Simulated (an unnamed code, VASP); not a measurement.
**SbPt in VASP and in the unnamed code**

Contents of INCAR:

```
SYSTEM = SbPt
  PREC = Accurate
  ENCUT = 430
  EDIFF = 1E-8
  ISMEAR = -1
  SIGMA = 0.08
  LREAL = .False.
  LASPH = .True.
  NELM = 120
  ALGO = Normal
  ISIF = 2
  LWAVE = .False.
  LCHARG = .False.
  LEFG = .True.
  NBANDS = 41
  GGA_COMPAT = .False.
```

The input KPOINTS:

```
regular mesh
0
Gamma
  11 11 8
  0 0 0
```

POSCAR

```
SbPt
1.0
    4.1022789289      0.0000000000      0.0000000000
   -2.0511394644      3.5526777658      0.0000000000
    0.0000000000      0.0000000000      5.4352740612
Sb Pt
2 2
Direct
    0.3333333333      0.6666666667      0.2500000000
    0.6666666667      0.3333333333      0.7500000000
    0.0000000000      0.0000000000      0.0000000000
    0.0000000000      0.0000000000      0.5000000000
```

Input for the unnamed code:

```yaml
crystal:
  lattice:
    - [4.1022789289, 0.0, 0.0]
    - [-2.0511394644, 3.5526777658, 0.0]
    - [0.0, 0.0, 5.4352740612]
  atoms:
    - { symbol: Sb, position: [0.3333333333, 0.6666666667, 0.25] }
    - { symbol: Sb, position: [0.6666666667, 0.3333333333, 0.75] }
    - { symbol: Pt, position: [0.0, 0.0, 0.0] }
    - { symbol: Pt, position: [0.0, 0.0, 0.5] }
kpoints:
  mp_grid: { grid: [11, 11, 8] }
scf:
  occupations: { method: fermi_dirac, width: 0.08 }
hamiltonian:
  xc: lda
  pseudopotentials: { kind: paw }
output:
  forces: true
  stress: true
  eigenvalues: true
  efg: { contact_densities: true }
```

Change from the starting cell: volume scaled by 0.98, PAW files.

Alike in both runs: task electric field gradients; functional LDA; k mesh 11 × 11 × 8; occupations fermi-dirac, width 0.08 eV; no spin polarisation.

|  | VASP | unnamed code |
| --- | --- | --- |
| version | VASP 6.6.1 | unnamed code |
| potentials or method | VASP PAW LDA potentials, release 64 (Sb_d_GW, Pt_sv_GW) | PAW with the unnamed code's default frozen-core files, scalar-relativistic |
| plane-wave cutoff (eV) | 430 | 420 |
| valence electrons in the cell | 66 | 66 |

|  | VASP | unnamed code | unnamed code less VASP |
| --- | --- | --- | --- |
| size of Vzz on the site where it differs most (V/Å²) | 108.5 | 56.6 | -51.95 |

LDA's correlation is that of Perdew and Zunger in VASP and of Perdew and Wang (1992) in the unnamed code.

Neither program's run includes spin-orbit coupling.

Run times:

- unnamed code: 15 s of wall time on 1 thread of an Arm Neoverse V1, started by `dft run input.yaml --threads 1 --pin off --max-ram 4096MiB --backend cpu --events-out ev --progress --plain --runs-dir out`.

Each run was timed once on a shared host, so it is rough. A time includes anything else that the run computed. The unnamed code was a development build.
